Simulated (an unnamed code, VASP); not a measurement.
Two plane-wave programs on ZnCu

INCAR

```
SYSTEM = ZnCu
ALGO = Normal
EDIFF = 1E-6
ENCUT = 820
GGA = PS
GGA_COMPAT = .False.
ISIF = 2
ISMEAR = 0
LASPH = .True.
LCHARG = .False.
LREAL = .False.
LWAVE = .False.
NBANDS = 22
NELM = 120
PREC = Accurate
SIGMA = 0.15
```

The input KPOINTS:

```
k-points
0
Gamma
  18 18 18
  0 0 0
```

The input POSCAR:

```
ZnCu
1.0
    3.1320349067      0.7245674543      0.7245674543
    0.7245674543      3.1320349067      0.7245674543
    0.7245674543      0.7245674543      3.1320349067
Zn Cu
1 1
Direct
    0.5000000000      0.5000000000      0.5000000000
    0.0000000000      0.0000000000      0.0000000000
```

Input for the unnamed code:

```yaml
crystal:
  lattice:
    - [3.1320349067, 0.7245674543, 0.7245674543]
    - [0.7245674543, 3.1320349067, 0.7245674543]
    - [0.7245674543, 0.7245674543, 3.1320349067]
  atoms:
    - { symbol: Zn, position: [0.5, 0.5, 0.5] }
    - { symbol: Cu, position: [0.0, 0.0, 0.0] }
basis:
  ecutwfc: 520.0
kpoints:
  mp_grid: { grid: [18, 18, 18] }
hamiltonian:
  xc: pbesol
  pseudopotentials: { kind: paw }
scf:
  occupations: { method: gaussian, width: 0.15 }
output:
  forces: true
  stress: true
  eigenvalues: true
```

Alike in both runs: task single point; functional PBEsol; k mesh 18 × 18 × 18; occupations gaussian, width 0.15 eV; no spin polarisation.

|  | VASP | unnamed code |
| --- | --- | --- |
| version | VASP 6.6.1 | unnamed code |
| potentials or method | VASP PAW PBE potentials, release 64 (Zn, Cu_sv_GW) | scalar-relativistic, plane waves, PAW |
| plane-wave cutoff (eV) | 820 | 520 |
| valence electrons in the cell | 31 | 31 |

The unnamed code gave:

| Property | Result |
| --- | --- |
| gap on the k mesh at the Fermi level (eV) | none |
| pressure (GPa) | 8.8 |
| traceless stress, the component that is largest in VASP (GPa) | -0.98 |

**Question.** What did VASP give for the same quantities?

**Answer.** gap on the k mesh at the Fermi level (eV): none; pressure (GPa): 8.4; traceless stress, the component that is largest in VASP (GPa): -0.99.

VASP's potentials were made for PBE, not for PBEsol. A gap of «none» marks a metal or a gap that the smearing closes. The functional is the same, so the differences come from potentials, cutoffs and numerics.

Time and hardware:

- unnamed code: 47 s of wall time on 1 thread of an Arm Neoverse N1, started by `dft run input.yaml --threads 1 --pin off --max-ram 2048MiB --backend cpu --events-out ev --progress --plain --runs-dir out`.

Each run was timed once on a shared host, so it is rough. A run may also have computed things that aren't shown. The unnamed code was a development build. These times show the scale of the cost.
